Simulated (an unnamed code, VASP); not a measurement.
**TiO2 in VASP and in the unnamed code**

```
Ti O
1.0
    -1.89928    1.89928    4.85124
     1.89928   -1.89928    4.85124
     1.89928    1.89928   -4.85124
Ti O
2 4
Direct
  0.00000 0.00000 0.00000
  0.75000 0.25000 0.50000
  0.20642 0.20642 0.00000
  0.95642 0.45642 0.50000
  0.54358 0.04358 0.50000
  0.79358 0.79358 0.00000
```

Alike in both runs: functional PBE; k mesh 10 × 10 × 10; occupations gaussian, width 0.02 eV; no spin polarisation.

The unnamed code relaxed the structure, and its values are those at the end. VASP's run is a single point on that final structure, the one shown.

|  | VASP | unnamed code |
| --- | --- | --- |
| version | VASP 6.6.1 | unnamed code |
| potentials or method | VASP PAW PBE potentials, release 64 (Ti_sv, O) | scalar-relativistic, plane waves, PAW |
| plane-wave cutoff (eV) | 600 | 420 |
| valence electrons in the cell | 48 | 48 |

The unnamed code gave:

```
gap on the k mesh at the Fermi level (eV) : 2.14
least direct gap on the mesh (eV)         : 2.43
pressure (GPa)                            : 0.0
rms of the force components (eV/Å)        : 0.000
```

Question: Estimate VASP's values.

Answer: gap on the k mesh at the Fermi level (eV): 2.11; least direct gap on the mesh (eV): 2.41; pressure (GPa): 0.5; rms of the force components (eV/Å): 0.009.

The functional is the same, so the differences come from potentials, cutoffs and numerics.

Cost of the runs:

|  | VASP | unnamed code |
| --- | --- | --- |
| wall time | not given | 18 s |
| run on | 1 core | 4 threads |
| processor | virtual AMD Turin | Intel Xeon 6975P-C (Granite Rapids) |
| launch command | `mpirun -np 1 vasp_std > vasp.out` | `dft run input.yaml --threads 4 --pin off --max-ram 12288MiB --backend cpu --events-out ev --progress --plain --runs-dir out` |

Each time is that of a single run on a host shared with other jobs, which can slow it. The unnamed code's time covers its whole relaxation, of 8 steps. The unnamed code was a development build. These times show the scale of the cost.
